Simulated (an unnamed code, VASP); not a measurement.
**One calculation of BaTiO3, two programs**

Contents of INCAR:

```
SYSTEM = BaTiO3
PREC = Accurate
ENCUT = 520
EDIFF = 1E-8
ISMEAR = -1
SIGMA = 0.08
LREAL = .FALSE.
LASPH = .TRUE.
NELM = 100
ALGO = Normal
ISIF = 2
LWAVE = .FALSE.
LCHARG = .FALSE.
GGA = PS
LEFG = .TRUE.
NBANDS = 28
```

File KPOINTS:

```
regular mesh
0
G
  7 7 7
  0 0 0
```

File POSCAR:

```
BaTiO3
1.0
    3.9998000000      0.0199990000      0.0199990000
    0.0199990000      3.9998000000      0.0199990000
    0.0200900000      0.0200900000      4.0180000000
Ba Ti O
1 1 3
Direct
    0.0000000000      0.0000000000      0.0000000000
    0.5000000000      0.5000000000      0.4820000000
    0.5000000000      0.5000000000      0.0160000000
    0.5000000000      0.0000000000      0.5150000000
    0.0000000000      0.5000000000      0.5150000000
```

Input for the unnamed code:

```yaml
crystal:
  lattice:
    - [3.9998, 0.019999, 0.019999]
    - [0.019999, 3.9998, 0.019999]
    - [0.02009, 0.02009, 4.018]
  atoms:
    - { symbol: Ba, position: [0.0, 0.0, 0.0] }
    - { symbol: Ti, position: [0.5, 0.5, 0.482] }
    - { symbol: O, position: [0.5, 0.5, 0.016] }
    - { symbol: O, position: [0.5, 0.0, 0.515] }
    - { symbol: O, position: [0.0, 0.5, 0.515] }
kpoints:
  mp_grid: { grid: [7, 7, 7] }
scf:
  occupations: { method: fermi_dirac, width: 0.08 }
hamiltonian:
  xc: pbesol
  pseudopotentials: { kind: all_electron, datasets: crystal }
output:
  forces: true
  stress: true
  eigenvalues: true
  efg: { contact_densities: true }
```

Change from the starting cell: equal xy, yz and zx shear strains of +1 %, crystal datasets.

Alike in both runs: task electric field gradients; functional PBEsol; k mesh 7 × 7 × 7; occupations fermi-dirac, width 0.08 eV; no spin polarisation.

|  | VASP | unnamed code |
| --- | --- | --- |
| version | VASP 6.6.1 | unnamed code |
| potentials or method | VASP PAW PBE potentials, release 64 (Ba_sv, Ti_sv, O), cutoff 520 eV | all-electron PAW with datasets made for the crystal, scalar-relativistic |

```tsv
	VASP	unnamed code	unnamed code less VASP
pressure (GPa)	-1.8	-3.6	-1.82
traceless stress, the component that is largest in VASP (GPa)	-1.23	-1.20	+0.037
rms of the force components (eV/Å)	0.114	0.123	+0.0087
size of Vzz on the site where it differs most (V/Å²)	13.7	12.9	-0.84
```

VASP's potentials were made for PBE, not for PBEsol. Atom by atom the forces differ by 0.019 eV/Å (rms over components). The unnamed code ran all-electron here, and VASP with PAW potentials. The unnamed code's warnings: printed levels off.

Spin-orbit coupling is off throughout.

Run times:

|  | unnamed code | VASP |
| --- | --- | --- |
| wall time | 37 s | not given |
| run on | 2 threads | 1 core |
| processor | Intel Xeon 6975P-C (Granite Rapids) | Intel Xeon 6975P-C (Granite Rapids) |
| launch command | `dft run input.yaml --threads 2 --pin off --max-ram 8192MiB --backend cpu --events-out ev --progress --plain --runs-dir out` | `mpirun -np 1 vasp_std > vasp.out` |

Each time is that of a single run on a shared host, so it is rough. A run may also have computed things that aren't shown. The unnamed code was a development build.
